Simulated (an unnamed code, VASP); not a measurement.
**Zr3S2: VASP beside the unnamed code**

```
CELL_PARAMETERS angstrom
2.79296 1.61252 3.26296
-2.79296 1.61252 3.26296
0.00000 -3.22503 3.26296
ATOMIC_POSITIONS crystal
Zr 0.16184 0.83816 0.50000
Zr 0.50000 0.16184 0.83816
Zr 0.83816 0.50000 0.16184
S 0.33496 0.33496 0.33496
S 0.66504 0.66504 0.66504
```

Change from the starting cell: strain -0.025 along x and y, -0.050 along z, atoms carried along.

Alike in both runs: task single point; functional PBEsol; k mesh 12 × 12 × 12; occupations gaussian, width 0.15 eV; no spin polarisation.

|  | VASP | unnamed code |
| --- | --- | --- |
| version | VASP 6.6.1 | unnamed code |
| potentials or method | VASP PAW PBE potentials, release 64 (Zr_sv, S) | scalar-relativistic, plane waves, PAW |
| plane-wave cutoff (eV) | 520 | 420 |
| valence electrons in the cell | 48 | 48 |

The unnamed code gave:

```
gap on the k mesh at the Fermi level (eV)                     : none
pressure (GPa)                                                : 17.0
traceless stress, the component that is largest in VASP (GPa) : 3.51
rms of the force components (eV/Å)                            : 0.151
```

Question: Which values does VASP return?

Answer: gap on the k mesh at the Fermi level (eV): none; pressure (GPa): 17.2; traceless stress, the component that is largest in VASP (GPa): 3.60; rms of the force components (eV/Å): 0.156.

VASP's potentials were made for PBE, not for PBEsol. Atom by atom the forces differ by 0.005 eV/Å (rms over components). A gap of «none» marks a metal or a gap that the smearing closes. With one functional, cell and mesh, what is left measures potentials, basis and numerics.

Time and hardware:

- unnamed code: 13 s of wall time on 2 threads of an Intel Xeon 6975P-C (Granite Rapids), started by `dft run input.yaml --threads 2 --pin off --max-ram 5120MiB --backend cpu --events-out ev --progress --plain --runs-dir out`.

Each time is that of a single run on a shared host, so it is rough. A run may also have computed things that aren't shown. The unnamed code was a development build. These times show the scale of the cost.
